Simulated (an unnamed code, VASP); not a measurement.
# Hg in VASP and in the unnamed code

```
CELL_PARAMETERS angstrom
0.00000 2.25087 2.70105
2.25087 0.00000 2.70105
2.25087 2.25087 0.00000
ATOMIC_POSITIONS crystal
Hg 0.00000 0.00000 0.00000
```

Alike in both runs: task single point; functional r2SCAN; k mesh 20 × 20 × 20; occupations gaussian, width 0.15 eV; no spin polarisation.

|  | VASP | unnamed code |
| --- | --- | --- |
| version | VASP 6.6.1 | unnamed code |
| potentials or method | VASP PAW PBE potentials, release 64 (Hg) | scalar-relativistic, plane waves, PAW |
| plane-wave cutoff (eV) | 520 | 500 |
| valence electrons in the cell | 12 | 20 |

The unnamed code gave:

| Quantity | Value |
| --- | --- |
| gap on the k mesh at the Fermi level (eV) | none |
| pressure (GPa) | -0.7 |
| traceless stress, the component that is largest in VASP (GPa) | 0.30 |

Question: What did VASP give for the same quantities?

Answer: gap on the k mesh at the Fermi level (eV): none; pressure (GPa): -0.5; traceless stress, the component that is largest in VASP (GPa): 0.21.

VASP's potentials were made for PBE, not for r2SCAN. A gap of «none» marks a metal or a gap that the smearing closes. With one functional, cell and mesh, what is left measures potentials, basis and numerics. VASP's potentials hold 12 valence electrons a cell and the unnamed code's 20, so a difference there can come from the potentials and not from the codes.

Spin-orbit coupling is off throughout.
